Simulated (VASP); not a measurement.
## InSb: relaxation of cell and atoms with PBE

The system is InSb.

```
In Sb
1.0
     2.91900    0.00000    0.00000
     0.00000    5.61800    0.00000
     0.00000    0.00000    3.06600
In Sb
1 1
Direct
  0.00000 0.00000 0.00000
  0.00000 0.50000 0.75000
```

| Property | Result |
| --- | --- |
| Program | VASP 6.6.1 |
| Task | relaxation of cell and atoms |
| Functional | PBE |
| Potentials or basis | VASP PAW PBE potentials, release 64 (In_d, Sb_d_GW) |
| Cutoff | 500 eV |
| k mesh | 6 × 4 × 6 |
| Occupations | gaussian, width 0.1 eV |
| Spin | no spin polarisation |
| Dipole correction | no |
| Further INCAR settings | ALGO = Normal; EDIFF = 1e-07; IBRION = 2; EDIFFG = -0.04; NSW = 90; ISIF = 3 |

```json
{
  "Relaxed volume": "29.60 Å³/atom",
  "Relaxed cell": "a = 3.077 Å, b = 6.189 Å, c = 3.108 Å, α = 90.00°, β = 90.00°, γ = 90.00°",
  "Space group after relaxing (to 0.1 Å)": "Pmm2 (No. 25)",
  "Energy gained by relaxing": "148.2 meV/atom",
  "Ionic steps": "7",
  "Pressure after relaxing": "0.1 GPa",
  "Largest force after relaxing": "0.038 eV/Å",
  "Band gap on the k mesh": "zero (bands 14 and 15 overlap by 5.80 eV)"
}
```

Forces on the atoms (eV/Å):
```
In   0.000  0.000 -0.038
Sb   0.000  0.000  0.038
```

Stress tensor (GPa, compression positive):
```
 0.11  0.00  0.00
 0.00 -0.01  0.00
 0.00  0.00  0.06
```

The path:
```csv
step,energy change (eV),largest force (eV/Å),pressure (GPa),volume (Å³)
1,0.0000,0.1690,10.26,50.28
2,-0.2409,0.0139,-2.32,62.91
3,-0.2631,0.0055,-0.29,59.48
4,-0.2936,0.0261,-0.34,59.64
5,-0.2958,0.0361,-0.32,59.67
6,-0.2959,0.0387,-0.30,59.68
7,-0.2965,0.0377,0.05,59.20
```

Final structure:
```xyz
2
Lattice="3.0773 0.0000 0.0000 0.0000 6.1892 0.0000 0.0000 0.0000 3.1082" Properties=species:S:1:pos:R:3 pbc="T T T"
In    0.0000    0.0000    0.0052
Sb    0.0000    3.0946    2.3260
```

Levels at points of the mesh, in eV from the Fermi level:
| k point | band 11 | band 12 | band 13 | band 14 | band 15 | band 16 | band 17 | band 18 |
| --- | --- | --- | --- | --- | --- | --- | --- | --- |
| (0.00, 0.00, 0.00) | -11.50 | -6.83 | -4.46 | 4.08 | 4.26 | 5.11 | 7.03 | 8.30 |
| (0.50, 0.00, 0.00) | -8.83 | -4.95 | -3.31 | -2.12 | -1.58 | 3.00 | 6.22 | 7.73 |
| (0.00, 0.50, 0.00) | -11.35 | -8.05 | -0.91 | 0.23 | 4.09 | 4.43 | 7.71 | 8.04 |
| (0.50, 0.50, 0.00) | -8.76 | -4.77 | -4.67 | -2.39 | 1.67 | 3.09 | 5.86 | 6.21 |
| (0.00, 0.00, 0.50) | -8.89 | -5.29 | -3.09 | -1.81 | -1.72 | 1.87 | 6.40 | 8.88 |
| (0.50, 0.00, 0.50) | -6.09 | -2.94 | -2.79 | 0.42 | 0.50 | 0.57 | 0.94 | 3.32 |
| (0.00, 0.50, 0.50) | -8.80 | -4.83 | -4.66 | -2.81 | 1.63 | 3.17 | 5.95 | 6.48 |
| (0.50, 0.50, 0.50) | -6.01 | -2.73 | -2.67 | -1.42 | 0.05 | 0.29 | 3.04 | 4.31 |

It took 3 min on 1 thread of Intel(R) Xeon(R) Platinum 8488C (Sapphire Rapids), on a shared host, peak memory 0.21 GiB.

Caveat: the volume moved by over 15 % at a fixed basis, so the end points are rough; spin-orbit coupling is left out, which moves the levels of the heavy elements. PBE usually gives volumes a little too large and moduli too small.
